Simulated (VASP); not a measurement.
# BiIr (P4/mmm) in VASP: single point with r2SCAN

Aim: the single point of BiIr with r2SCAN.

All numbers are computed with VASP 6.6.1; they aren't measurements. Logs are shortened: lines on timing, memory, paths and dates and some standing lists are left out, and cuts for length are marked.

### Step 1. The cell of the first run

Symmetry: P4/mmm, No. 123, tetragonal system. Conventional cell: a = 3.261 Å, b = 3.261 Å, c = 3.661 Å, α = 90.00°, β = 90.00°, γ = 90.00°. Bi (site symmetry 4/mmm) has 8 Ir at 2.94 Å and 6 Bi at 3.26 to 3.66 Å within 3.9 Å. Within 3.9 Å of Ir (site symmetry 4/mmm) lie 8 Bi at 2.94 Å and 6 Ir at 3.26 to 3.66 Å.

### Step 2. Single point, r2SCAN

Contents of POSCAR:

```
BiIr
1.0
    4.6117873377      0.0000000000      0.0000000000
    0.0000000000      4.6117873377      0.0000000000
    0.0000000000      0.0000000000      3.6610951706
Bi Ir
2 2
Direct
    0.0000000000      0.5000000000      0.5000000000
    0.5000000000      0.0000000000      0.5000000000
    0.0000000000      0.0000000000      0.0000000000
    0.5000000000      0.5000000000      0.0000000000
```

Contents of INCAR.step1:

```
PREC     = Accurate       # precision mode
ENCUT    = 550            # plane-wave cutoff, eV
ISMEAR   = -1             # smearing method
SIGMA    = 0.1            # smearing width, eV
LREAL    = F              # projectors in reciprocal space
LASPH    = T              # aspherical terms in the spheres
NELM     = 120            # most SCF steps
NBANDS   = 32             # bands
GGA      = PE             # functional
ALGO     = Normal         # electronic algorithm
EDIFF    = 1E-5           # SCF threshold, eV
LWAVE    = T              # write WAVECAR
LCHARG   = F              # write CHGCAR
GGA_COMPAT= F
```

Contents of INCAR.step2:

```
PREC     = Accurate       # precision mode
ENCUT    = 550            # plane-wave cutoff, eV
EDIFF    = 1E-6           # SCF threshold, eV
ISMEAR   = -1             # smearing method
SIGMA    = 0.1            # smearing width, eV
LREAL    = F              # projectors in reciprocal space
LASPH    = T              # aspherical terms in the spheres
NELM     = 120            # most SCF steps
ALGO     = Normal         # electronic algorithm
ISIF     = 2              # what is computed and relaxed
LWAVE    = F              # write WAVECAR
LCHARG   = T              # write CHGCAR
METAGGA  = R2SCAN         # meta-GGA
LMIXTAU  = T            
LELF     = T              # ELF
LVHAR    = T            
NBANDS   = 32             # bands
ISTART   = 1            
GGA_COMPAT= F
```

Contents of KPOINTS:

```
Automatic mesh
0
Gamma
  7 7 8
```

Potentials or basis: VASP PAW PBE potentials, release 64 (Bi_d, Ir).

The run is started by

```console
$ cat potpaw_PBE.64/Bi_d/POTCAR potpaw_PBE.64/Ir/POTCAR > POTCAR
$ cp INCAR.step1 INCAR
$ mpirun -np 1 vasp_std > vasp.out
$ cp INCAR.step2 INCAR
$ mpirun -np 1 vasp_std > vasp.out
```

OUTCAR:

```text
PREC = Accurate
   ENCUT = 550
   EDIFF = 1E-6
   ISMEAR = -1
   LREAL = F
   LASPH = T
   NELM = 120
   ISIF = 2
   METAGGA = R2SCAN
   ISTART = 1

 ion  position               nearest neighbor table
   1  0.000  0.500  0.500-   3 2.94   4 2.94   3 2.94   4 2.94   3 2.94   3 2.94   4 2.94   4 2.94
                             2 3.26   2 3.26   2 3.26   2 3.26
   2  0.500  0.000  0.500-   3 2.94   4 2.94   3 2.94   4 2.94   4 2.94   4 2.94   3 2.94   3 2.94
                             1 3.26   1 3.26   1 3.26   1 3.26
   3  0.000  0.000  0.000-   1 2.94   2 2.94   1 2.94   2 2.94   1 2.94   1 2.94   2 2.94   2 2.94
                             4 3.26   4 3.26   4 3.26   4 3.26
   4  0.500  0.500  0.000-   1 2.94   2 2.94   1 2.94   2 2.94   2 2.94   2 2.94   1 2.94   1 2.94
                             3 3.26   3 3.26   3 3.26   3 3.26

  LATTYP: Found a simple tetragonal cell.
 ALAT       =     4.6117873377
 C/A-ratio  =     0.7938560264

  Lattice vectors:

 A1 = (   4.6117873377,   0.0000000000,   0.0000000000)
 A2 = (   0.0000000000,   4.6117873377,   0.0000000000)
 A3 = (   0.0000000000,   0.0000000000,   3.6610951706)

Analysis of symmetry for initial positions (statically):
=====================================================================
 Subroutine PRICEL returns following result:

  LATTYP: Found a simple tetragonal cell.
 ALAT       =     3.2610260999
 C/A-ratio  =     1.1226819591

  Lattice vectors:

 A1 = (   2.3058936689,  -2.3058936688,   0.0000000000)
 A2 = (   2.3058936689,   2.3058936689,   0.0000000000)
 A3 = (   0.0000000000,   0.0000000000,   3.6610951706)

   2 primitive cells build up your supercell.

 Routine SETGRP: Setting up the symmetry group for a
 simple tetragonal supercell.

 Subroutine GETGRP returns: Found 16 space group operations
 (whereof 16 operations were pure point group operations)
 out of a pool of 16 trial point group operations.

The static configuration has the point symmetry D_4h.

Analysis of symmetry for dynamics (positions and initial velocities):
=====================================================================
 Subroutine PRICEL returns following result:

  LATTYP: Found a simple tetragonal cell.
 ALAT       =     3.2610260999
 C/A-ratio  =     1.1226819591

  Lattice vectors:

 A1 = (   2.3058936689,  -2.3058936688,   0.0000000000)
 A2 = (   2.3058936689,   2.3058936689,   0.0000000000)
 A3 = (   0.0000000000,   0.0000000000,   3.6610951706)

   2 primitive cells build up your supercell.

 Routine SETGRP: Setting up the symmetry group for a
 simple tetragonal supercell.

 Subroutine GETGRP returns: Found 16 space group operations
 (whereof 16 operations were pure point group operations)
 out of a pool of 16 trial point group operations.

The dynamic configuration has the point symmetry D_4h.

 Subroutine INISYM returns: Found 16 space group operations
 (whereof 16 operations are pure point group operations),
 and found     2 'primitive' translations

----------------------------------------------------------------------------------------

                                     Primitive cell

  volume of cell :      38.9332

  direct lattice vectors                    reciprocal lattice vectors
     2.305893669 -2.305893669  0.000000000     0.216835671 -0.216835671  0.000000000
     2.305893669  2.305893669  0.000000000     0.216835671  0.216835671  0.000000000
     0.000000000  0.000000000  3.661095171     0.000000000  0.000000000  0.273142312

  length of vectors
     3.261026100  3.261026100  3.661095171     0.306651946  0.306651946  0.273142312

  position of ions in fractional coordinates (direct lattice)
     0.500000000  0.500000000  0.500000000
     0.000000000  0.000000000  0.000000000

  ion indices of the primitive-cell ions
   primitive index   ion index
                 1           1
                 2           3

----------------------------------------------------------------------------------------

 KPOINTS: Automatic mesh

Automatic generation of k-mesh.
 Grid dimensions read from file:
 generate k-points for:    7    7    8

 Generating k-lattice:

  Cartesian coordinates                     Fractional coordinates (reciprocal lattice)
     0.030976524  0.000000000  0.000000000     0.142857143  0.000000000  0.000000000
     0.000000000  0.030976524  0.000000000     0.000000000  0.142857143  0.000000000
     0.000000000  0.000000000  0.034142789     0.000000000  0.000000000  0.125000000

  Length of vectors
     0.030976524  0.030976524  0.034142789

  Shift w.r.t. Gamma in fractional coordinates (k-lattice)
     0.000000000  0.000000000  0.000000000

 Subroutine IBZKPT returns following result:
 ===========================================

 Found     50 irreducible k-points:

 Following reciprocal coordinates:
            Coordinates               Weight
  0.000000  0.000000  0.000000      1.000000
  0.142857  0.000000  0.000000      4.000000
  0.285714  0.000000  0.000000      4.000000
  0.428571  0.000000  0.000000      4.000000
  0.142857  0.142857  0.000000      4.000000
  0.285714  0.142857  0.000000      8.000000
[... 16 lines left out ...]
  0.285714  0.000000  0.250000      8.000000
  0.428571  0.000000  0.250000      8.000000
 [... further k-points ...]
   k-points           NKPTS =     50   k-points in BZ     NKDIM =     50   number of bands    NBANDS=     32
   number of dos      NEDOS =    301   number of ions     NIONS =      4
   total plane-waves  NPLWV =  36288
   dimension x,y,z NGX =    36 NGY =   36 NGZ =   28
   dimension x,y,z NGXF=    72 NGYF=   72 NGZF=   56
   ions per type =               2   2
   NGX,Y,Z   is equivalent  to a cutoff of  12.98, 12.98, 12.71 a.u.
   NGXF,Y,Z  is equivalent  to a cutoff of  25.95, 25.95, 25.43 a.u.
 SYSTEM =  unknown system
   PREC   = accura    normal or accurate (medium, high low for compatibility)
   ISTART =      1    job   : 0-new  1-cont  2-samecut
   ICHARG =      0    charge: 1-file 2-atom 10-const
   ISPIN  =      1    spin polarized calculation?
   LNONCOLLINEAR =      F non collinear calculations
   LSORBIT =      F    spin-orbit coupling
   LASPH  =      T    aspherical Exc in radial PAW
   ENCUT  =  550.0 eV  40.42 Ry    6.36 a.u.   8.82  8.82  7.00*2*pi/ulx,y,z
   NELM   =    120;   NELMIN=  2; NELMDL=  0     # of ELM steps
   EDIFF  = 0.1E-05   stopping-criterion for ELM
   LREAL  =      F    real-space projection
   EDIFFG = 0.1E-04   stopping-criterion for IOM
   NSW    =      0    number of steps for IOM
   IBRION =     -1    ionic relax: 0-MD 1-quasi-New 2-CG
   NFREE  =      0    steps in history (QN), initial steepest desc. (CG)
   ISIF   =      2    stress and relaxation
   ISYM   =      2    0-nonsym 1-usesym 2-fastsym
   POTIM  = 0.5000    time-step for ionic-motion
   TEBEG  =    0.0;   TEEND  =   0.0 temperature during run
   PSTRESS=    0.0 pullay stress
   NELECT =      48.0000    total number of electrons
   NUPDOWN=      -1.0000    fix difference up-down
   EMIN   =  10.00;   EMAX   =-10.00  energy-range for DOS
   EFERMI =   0.00;   METHOD = LEGACY
   ISMEAR =    -1;   SIGMA  =   0.10  broadening in eV -4-tet -1-fermi 0-gaus
   EFERMI_NEDOS =   21; number of points for ismear=-14 and -15
   IALGO  =     38    algorithm
   IMIX   =      4    mixing-type and parameters
     AMIX     =   0.40;   BMIX     =  1.00
     AMIX_MAG =   1.60;   BMIX_MAG =  1.00
  volume/ion in A,a.u.               =      19.47       131.37
  Fermi-wavevector in a.u.,A,eV,Ry     =   1.393281  2.632919 26.412065  1.941232
  Thomas-Fermi vector in A             =   2.516942
   LORBIT       =      0    0 simple, 1 ext, 2 COOP (PROOUT), +10 PAW based schemes
   METAGGA = R2SCAN    functional components
   LHFCALC =     F    Hartree Fock is set to
   AEXX    =    0.0000 exact exchange contribution
   IVDW    =     0    specifies the selected vdW correction
   LEPSILON=     F    determine dielectric tensor
   LRPA    =     F    only Hartree local field effects (RPA)
 non-spin polarized calculation
  energy-cutoff  :      550.00
  volume of cell :       77.87
 maximum number of plane-waves:      2318
 NGX is ok and might be reduce to    36

 number of electron      47.9999987 magnetization

 Free energy of the ion-electron system (eV)
  ---------------------------------------------------
  ext. energy  EPLUGINS =         0.00000000
  ---------------------------------------------------
  free energy    TOTEN  =      -219.33479276 eV

  energy without entropy =     -219.22698519  energy(sigma->0) =     -219.28088897

 E-fermi :  10.2024     XC(G=0): -13.4711

 val. band max:       10.1926286551   @ k =   0.2857   0.1429   0.0000
 cond. band min:      10.2055932364   @ k =   0.1429   0.0000   0.0000
 fundamental gap:      0.0129645814
 Fermi energy:        10.2023702706

 k-point     1 :       0.0000    0.0000    0.0000
  band No.  band energies     occupation
      1     -13.7838      2.00000
      2     -13.6724      2.00000
      3     -13.6178      2.00000
      4     -13.5424      2.00000
      5     -13.5424      2.00000
      6     -13.4488      2.00000
[... 24 lines left out ...]
     31      18.4880      0.00000
     32      18.4880      0.00000

 k-point     2 :       0.1429    0.0000    0.0000
  band No.  band energies     occupation
      1     -13.7619      2.00000
      2     -13.6585      2.00000
      3     -13.6080      2.00000
      4     -13.5371      2.00000
      5     -13.5349      2.00000
      6     -13.4558      2.00000
[... 24 lines left out ...]
     31      18.3248      0.00000
     32      18.8062      0.00000

 k-point     3 :       0.2857    0.0000    0.0000
  band No.  band energies     occupation
      1     -13.6997      2.00000
      2     -13.6208      2.00000
      3     -13.5816      2.00000
      4     -13.5225      2.00000
      5     -13.5152      2.00000
      6     -13.4761      2.00000
[... 24 lines left out ...]
     31      18.0607      0.00000
     32      19.6832      0.00000

 k-point     4 :       0.4286    0.0000    0.0000
  band No.  band energies     occupation
      1     -13.6078      2.00000
      2     -13.5696      2.00000
      3     -13.5457      2.00000
      4     -13.5165      2.00000
      5     -13.5073      2.00000
      6     -13.5030      2.00000
[... 24 lines left out ...]
     31      18.1746      0.00000
     32      20.1313      0.00000

 k-point     5 :       0.1429    0.1429    0.0000
  band No.  band energies     occupation
      1     -13.7459      2.00000
      2     -13.6457      2.00000
      3     -13.5954      2.00000
      4     -13.5406      2.00000
      5     -13.5198      2.00000
      6     -13.4670      2.00000
[... 584 lines left out ...]
     31      16.6406      0.00000
     32      16.6406      0.00000

 k-point    22 :       0.1429    0.0000    0.2500
  band No.  band energies     occupation
      1     -13.7574      2.00000
      2     -13.6465      2.00000
      3     -13.5579      2.00000
      4     -13.5463      2.00000
      5     -13.5460      2.00000
      6     -13.4531      2.00000
[... 24 lines left out ...]
     31      16.9014      0.00000
     32      17.8320      0.00000

 k-point    23 :       0.2857    0.0000    0.2500
  band No.  band energies     occupation
      1     -13.6961      2.00000
      2     -13.6136      2.00000
      3     -13.5332      2.00000
      4     -13.5316      2.00000
      5     -13.5311      2.00000
      6     -13.4740      2.00000
[... 24 lines left out ...]
     31      17.6141      0.00000
     32      18.5241      0.00000

 k-point    24 :       0.4286    0.0000    0.2500
  band No.  band energies     occupation
      1     -13.6055      2.00000
      2     -13.5668      2.00000
      3     -13.5170      2.00000
      4     -13.5140      2.00000
      5     -13.5108      2.00000
      6     -13.5016      2.00000
[... 24 lines left out ...]
     31      18.5944      0.00000
     32      18.6048      0.00000

 [... further k-points ...]

------------------------ aborting loop because EDIFF is reached ----------------------------------------

  FORCE on cell =-STRESS in cart. coord.  units (eV):
  Direction    XX          YY          ZZ          XY          YZ          ZX
  --------------------------------------------------------------------------------------
  -------------------------------------------------------------------------------------
  Total        2.6970445      2.6970445      2.7258700      0.0000000      0.0000000      0.0000000
  in kB       55.4943969     55.4943969     56.0875102      0.0000000      0.0000000      0.0000000
  external PRESSURE =      55.6921013 kB  Pullay stress =       0.0000000 kB

 VOLUME and BASIS-vectors are now :
 -----------------------------------------------------------------------------
  energy-cutoff  :      550.00
  volume of cell :       77.87
      direct lattice vectors                 reciprocal lattice vectors
     4.611787338  0.000000000  0.000000000     0.216835671  0.000000000  0.000000000
     0.000000000  4.611787338  0.000000000     0.000000000  0.216835671  0.000000000
     0.000000000  0.000000000  3.661095171     0.000000000  0.000000000  0.273142312

 POSITION                                       TOTAL-FORCE (eV/Angst)
 -----------------------------------------------------------------------------------
      0.00000      2.30589      1.83055         0.000000     -0.000000     -0.000000
      2.30589      0.00000      1.83055         0.000000     -0.000000      0.000000
      0.00000      0.00000      0.00000        -0.000000      0.000000      0.000000
      2.30589      2.30589      0.00000        -0.000000      0.000000      0.000000
 -----------------------------------------------------------------------------------
    total drift:                                0.000000      0.000000      0.000000

  FREE ENERGIE OF THE ION-ELECTRON SYSTEM (eV)
  ---------------------------------------------------
  free  energy   TOTEN  =      -219.3347927571 eV

  energy  without entropy=     -219.2269851878  energy(sigma->0) =     -219.28088897
```

It took 5.7 min on 1 thread of Intel Xeon (Emerald Rapids), shared host; peak memory 0.28 GiB.

Results:

* Free energy: -219.3348 eV
* Pressure: 5.6 GPa
* Band gap on the k mesh: zero (bands 24 and 25 overlap by 3.32 eV)

Levels at points of the mesh, in eV from the Fermi level:
```tsv
k point	band 20	band 21	band 22	band 23	band 24	band 25	band 26	band 27	band 28	band 29
(0.00, 0.00, 0.00)	-1.37	-1.37	-1.04	-0.81	-0.80	0.04	1.96	1.96	2.09	2.28
(0.00, 0.00, 0.50)	-1.25	-1.11	-0.75	0.07	2.49	2.49	2.54	3.06	3.29	3.29
```

Caveat: the cell stands under pressure; the PAW data sets were made with another functional, which shifts forces and pressure a little; spin-orbit coupling is left out, which moves the levels of the heavy elements.
